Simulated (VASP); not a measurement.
# TaCuN2 (R-3m) in VASP: single point with LDA+U

Aim: the single point of TaCuN2 with LDA+U.

Everything below comes from runs of VASP 6.6.1. Logs are shortened: lines on timing, memory, paths and dates and some standing lists are left out, and cuts for length are marked.

## (1) The cell of the first run

It takes space group R-3m (No. 166, trigonal). Conventional cell: a = 3.136 Å, b = 3.136 Å, c = 17.438 Å, α = 90.00°, β = 90.00°, γ = 120.00°. Ta (site symmetry -3m) has 6 N at 1.99 Å within 2.6 Å. Within 2.7 Å of Cu (site symmetry -3m) lie 2 N at 2.08 Å. Within 2.6 Å of N (site symmetry 3m) lie 3 Ta at 1.99 Å and 1 Cu at 2.08 Å and 3 N at 2.46 Å.

## (2) Single point, LDA+U, collinear spin, zero start

File INCAR:

```
PREC     = Accurate       # precision mode
ENCUT    = 820            # plane-wave cutoff, eV
EDIFF    = 1E-6           # SCF threshold, eV
ISMEAR   = 0              # smearing method
SIGMA    = 0.05           # smearing width, eV
LREAL    = F              # projectors in reciprocal space
LASPH    = T              # aspherical terms in the spheres
NELM     = 200            # most SCF steps
ALGO     = Normal         # electronic algorithm
ISIF     = 2              # what is computed and relaxed
LWAVE    = F              # write WAVECAR
LCHARG   = T              # write CHGCAR
ISPIN    = 2              # spin polarisation
MAGMOM   = 0 0 0 0        # initial moments
LORBIT   = 11             # projections on sites
LMAXMIX  = 4              # l up to which the mixer works
LDAU     = T              # DFT+U
LDAUTYPE = 1            
LDAUL    = 2 2 -1         # shell
LDAUU    = 2 2 0          # U, eV
LDAUJ    = 0.5 0.5 0    
LDAUPRINT= 1            
LELF     = T              # ELF
LVHAR    = T            
NBANDS   = 33             # bands
GGA_COMPAT= F
```

File KPOINTS:

```
Automatic mesh
0
Gamma
  7 7 7
```

File POSCAR:

```
TaCuN2
1.0
    1.5680006800      0.9052856200      5.8126690500
   -1.5680006800      0.9052856200      5.8126690500
    0.0000000000     -1.8105712300      5.8126690500
Ta Cu N
1 1 2
Direct
    0.5000000000      0.5000000000      0.5000000000
    0.0000000000      0.0000000000      0.0000000000
    0.1190000000      0.1190000000      0.1190000000
    0.8810000000      0.8810000000      0.8810000000
```

Potentials or basis: VASP PAW LDA potentials, release 64 (Ta_sv_GW, Cu_sv_GW, N).

Run with:

```bash
$ cat potpaw_LDA.64/Ta_sv_GW/POTCAR potpaw_LDA.64/Cu_sv_GW/POTCAR potpaw_LDA.64/N/POTCAR > POTCAR
$ mpirun -np 1 vasp_std > vasp.out
```

OUTCAR:

```text
PREC = Accurate
   ENCUT = 820
   EDIFF = 1E-6
   ISMEAR = 0
   LREAL = F
   LASPH = T
   NELM = 200
   ISIF = 2
   ISPIN = 2
   LORBIT = 11

 ion  position               nearest neighbor table
   1  0.500  0.500  0.500-   3 1.99   3 1.99   4 1.99   4 1.99   3 1.99   4 1.99
   2  0.000  0.000  0.000-   3 2.08   4 2.08
   3  0.119  0.119  0.119-   1 1.99   1 1.99   1 1.99   2 2.08
   4  0.881  0.881  0.881-   1 1.99   1 1.99   1 1.99   2 2.08

  LATTYP: Found a trigonal (rhomboedric) cell.
 ALAT       =     6.0881269428
 COS(alpha) =     0.8673353878

  Lattice vectors:

 A1 = (   1.5680006800,   0.9052856200,   5.8126690500)
 A2 = (  -1.5680006800,   0.9052856200,   5.8126690500)
 A3 = (   0.0000000000,  -1.8105712300,   5.8126690500)

Analysis of symmetry for initial positions (statically):
=====================================================================
 Subroutine PRICEL returns:
 Original cell was already a primitive cell.

 Routine SETGRP: Setting up the symmetry group for a
 trigonal (rhombohedral) supercell.

 Subroutine GETGRP returns: Found 12 space group operations
 (whereof 12 operations were pure point group operations)
 out of a pool of 12 trial point group operations.

The static configuration has the point symmetry D_3d.

Analysis of symmetry for dynamics (positions and initial velocities):
=====================================================================
 Subroutine PRICEL returns:
 Original cell was already a primitive cell.

 Routine SETGRP: Setting up the symmetry group for a
 trigonal (rhombohedral) supercell.

 Subroutine GETGRP returns: Found 12 space group operations
 (whereof 12 operations were pure point group operations)
 out of a pool of 12 trial point group operations.

The dynamic configuration has the point symmetry D_3d.

Analysis of structural, dynamic, and magnetic symmetry:
[... 218 lines left out ...]
  o =  0.9151  v = -0.0000  0.1286 -0.0000  0.0000 -0.9917  0.0000  0.0000  0.0000  0.0000  0.0000      0.0000  0.0000  0.0000  0.0000  0.0000  0.0000  0.0000  0.0000  0.0000  0.0000
  o =  0.9151  v =  0.0000  0.0000  0.0000  0.0000  0.0000 -0.9917  0.0000 -0.0000  0.1287 -0.0000      0.0000  0.0000  0.0000  0.0000  0.0000  0.0000  0.0000  0.0000  0.0000  0.0000
  o =  0.9151  v =  0.0000  0.0000  0.0000  0.0000  0.0000 -0.0000 -0.1287  0.0000  0.0000  0.9917      0.0000  0.0000  0.0000  0.0000  0.0000  0.0000  0.0000  0.0000  0.0000  0.0000
  o =  0.9267  v = -0.1286  0.0000  0.0000 -0.9917  0.0000  0.0000  0.0000  0.0000  0.0000  0.0000      0.0000  0.0000  0.0000  0.0000  0.0000  0.0000  0.0000  0.0000  0.0000  0.0000
  o =  0.9267  v =  0.0000  0.9917  0.0000  0.0000  0.1286  0.0000  0.0000  0.0000  0.0000  0.0000      0.0000  0.0000  0.0000  0.0000  0.0000  0.0000  0.0000  0.0000  0.0000  0.0000
  o =  0.9267  v =  0.0000  0.0000  0.0000  0.0000  0.0000 -0.1287 -0.0000 -0.0000 -0.9917 -0.0000      0.0000  0.0000  0.0000  0.0000  0.0000  0.0000  0.0000  0.0000  0.0000  0.0000
  o =  0.9267  v =  0.0000  0.0000  0.0000  0.0000  0.0000  0.0000 -0.9917 -0.0000  0.0000 -0.1287      0.0000  0.0000  0.0000  0.0000  0.0000  0.0000  0.0000  0.0000  0.0000  0.0000

 number of electron      42.0000003 magnetization      -0.0000000

 Free energy of the ion-electron system (eV)
  ---------------------------------------------------
  ext. energy  EPLUGINS =         0.00000000
  ---------------------------------------------------
  free energy    TOTEN  =       -37.38301030 eV

  energy without entropy =      -37.38301030  energy(sigma->0) =      -37.38301030

 E-fermi :   7.0609     XC(G=0): -12.1641

 val. band max:        6.4685166094   @ k =   0.4286   0.4286   0.4286
 cond. band min:       7.5739720915   @ k =  -0.4286  -0.4286   0.2857
 fundamental gap:      1.1054554821
 Fermi energy:         7.0608746186

 spin component 1

 k-point     1 :       0.0000    0.0000    0.0000
  band No.  band energies     occupation
      1    -103.7368      1.00000
      2     -61.8111      1.00000
      3     -61.6781      1.00000
      4     -61.6781      1.00000
      5     -61.5538      1.00000
      6     -28.4309      1.00000
[... 1721 lines left out ...]
     32      20.9348      0.00000
     33      21.8803      0.00000

 [... further k-points ...]

------------------------ aborting loop because EDIFF is reached ----------------------------------------

  FORCE on cell =-STRESS in cart. coord.  units (eV):
  Direction    XX          YY          ZZ          XY          YZ          ZX
  --------------------------------------------------------------------------------------
  -------------------------------------------------------------------------------------
  Total        7.5329431      7.5329431     -0.2346642      0.0000000     -0.0000000      0.0000000
  in kB      243.7903746    243.7903756     -7.5944929      0.0000000     -0.0000000      0.0000000
  external PRESSURE =     159.9954191 kB  Pullay stress =       0.0000000 kB

 VOLUME and BASIS-vectors are now :
 -----------------------------------------------------------------------------
  energy-cutoff  :      820.00
  volume of cell :       49.51
      direct lattice vectors                 reciprocal lattice vectors
     1.568000680  0.905285620  5.812669050     0.318877413  0.184103960  0.057346002
    -1.568000680  0.905285620  5.812669050    -0.318877413  0.184103960  0.057346002
     0.000000000 -1.810571230  5.812669050     0.000000000 -0.368207919  0.057346003

 POSITION                                       TOTAL-FORCE (eV/Angst)
 -----------------------------------------------------------------------------------
      0.00000      0.00000      8.71900         0.000000     -0.000000      0.000000
      0.00000      0.00000      0.00000         0.000000      0.000000     -0.000000
      0.00000      0.00000      2.07512         0.000000     -0.000000     -6.534698
      0.00000      0.00000     15.36288         0.000000      0.000000      6.534698
 -----------------------------------------------------------------------------------
    total drift:                                0.000000     -0.000000      0.000000

  FREE ENERGIE OF THE ION-ELECTRON SYSTEM (eV)
  ---------------------------------------------------
  free  energy   TOTEN  =       -37.3830103015 eV

  energy  without entropy=      -37.3830103015  energy(sigma->0) =      -37.38301030

 total charge

# of ion       s       p       d       f       tot
--------------------------------------------------
    1        3.356   6.119   2.256   0.270  12.001
    2        2.233   6.202   8.995   0.003  17.434
    3        1.254   2.552   0.000   0.000   3.807
    4        1.254   2.552   0.000   0.000   3.807
--------------------------------------------------
tot          8.098  17.427  11.250   0.273  37.048

 magnetization (x)

# of ion       s       p       d       f       tot
--------------------------------------------------
    1       -0.000  -0.000  -0.000   0.000  -0.000
    2       -0.000  -0.000   0.000   0.000   0.000
    3       -0.000  -0.000   0.000   0.000  -0.000
    4       -0.000  -0.000   0.000   0.000  -0.000
--------------------------------------------------
tot         -0.000  -0.000   0.000   0.000  -0.000
```

stdout:

```text
POSCAR found type information on POSCAR TaCuN
 POSCAR found :  3 types and       4 ions
 scaLAPACK will be used
 LDA part: xc-table for (Slater(with rela. corr.)+CA(PZ))
 , standard interpolation
 POSCAR, INCAR and KPOINTS ok, starting setup
 FFT: planning ... GRIDC
 FFT: planning ... GRID_SOFT
 FFT: planning ... GRID
 WAVECAR not read
 entering main loop
```

Run time: 22 min. Hardware: 1 thread of Intel Xeon Platinum 8259CL at 2.50GHz (Skylake/Cascade Lake), shared host; peak memory 0.6 GiB.

What came out:

| Quantity | Value |
| --- | --- |
| Free energy | -37.3830 eV |
| Pressure | 16.0 GPa |
| Largest force | 6.535 eV/Å |
| Band gap on the k mesh | 1.11 eV (least direct gap 1.65 eV) |
| Net moment | 0.00 μB per cell |
| Valence electrons inside the program's atomic spheres | Ta 12.00; Cu 17.43; N 3.81 |

Forces in eV/Å, atoms in the order of the input:
```
Ta   0.000  0.000  0.000
Cu   0.000  0.000  0.000
N    0.000  0.000 -6.535
N    0.000  0.000  6.535
```

Stress tensor (GPa, compression positive):
```
24.38  0.00  0.00
 0.00 24.38  0.00
 0.00  0.00 -0.76
```

Eigenvalues of the final occupation matrices:
| site | spin | trace | eigenvalues |
| --- | --- | --- | --- |
| site 1 d | 1 | 1.15 | 0.14 0.16 0.16 0.34 0.34 |
| site 1 d | 2 | 1.15 | 0.14 0.16 0.16 0.34 0.34 |
| site 2 d | 1 | 4.51 | 0.83 0.92 0.92 0.93 0.93 |
| site 2 d | 2 | 4.51 | 0.83 0.92 0.92 0.93 0.93 |

Caveat: the stress differs along the axes, from -1 to 24 GPa; spin-orbit coupling is left out, which moves the levels of the heavy elements; forces of over 1 eV/Å act on the atoms, so gaps and moduli don't describe the material at rest.
